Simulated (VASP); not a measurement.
Wanted: the native input for a VASP 6.6.1 run.

- Task: single point
- Functional: PBE
- Potentials or basis: VASP PAW PBE potentials, release 64 (Sm_3, H), 4f in core
- Cutoff: 500 eV
- k mesh: 6 × 6 × 6
- Occupations: gaussian, width 0.1 eV
- Spin: no spin polarisation
- Dipole correction: no
- Mended: yes
- Further INCAR settings: ALGO = Normal; EDIFF = 1e-06; NBANDS = 15

The structure of SmH3 lies in POSCAR:

```
SmH3
1.0
    3.4024950723      0.0000000000      0.0000000000
    0.0000000000      3.4024950723      0.0000000000
    0.0000000000      0.0000000000      3.4024950723
Sm H
1 3
Direct
    0.0000000000      0.0000000000      0.0000000000
    0.0000000000      0.5000000000      0.5000000000
    0.5000000000      0.0000000000      0.5000000000
    0.5000000000      0.5000000000      0.0000000000
```

The cell was built from a structure type or drawn by symmetry, and may not be a known phase.

The input as run:

INCAR

```
  PREC = Accurate
  ENCUT = 500
  EDIFF = 1E-6
  ISMEAR = 0
  SIGMA = 0.1
  LREAL = False
  LASPH = True
  NELM = 200
  ALGO = Normal
  ISIF = 2
  LWAVE = False
  LCHARG = False
  GGA = PE
  NBANDS = 15
  GGA_COMPAT = False
  LMAXMIX = 6
```

KPOINTS

```
Automatic mesh
0
Gamma
  6 6 6
```

Potentials or basis: VASP PAW PBE potentials, release 64 (Sm_3, H), 4f in core.

Launch:

```bash
$ cat potpaw_PBE.64/Sm_3/POTCAR potpaw_PBE.64/H/POTCAR > POTCAR
$ mpirun -np 1 vasp_std > vasp.out
```

It gave:

```json
{
  "Pressure": "0.1 GPa",
  "Band gap on the k mesh": "zero (bands 7 and 8 overlap by 0.08 eV)"
}
```

Caveat: spin-orbit coupling is left out, which moves the levels of the heavy elements; the 4f electrons are frozen in the core, so they carry no moment and show no levels.

It took 7.9 s on 1 thread of AMD EPYC 9R45 96-Core Processor (Zen 5), with other jobs on the host, peak memory 0.13 GiB.
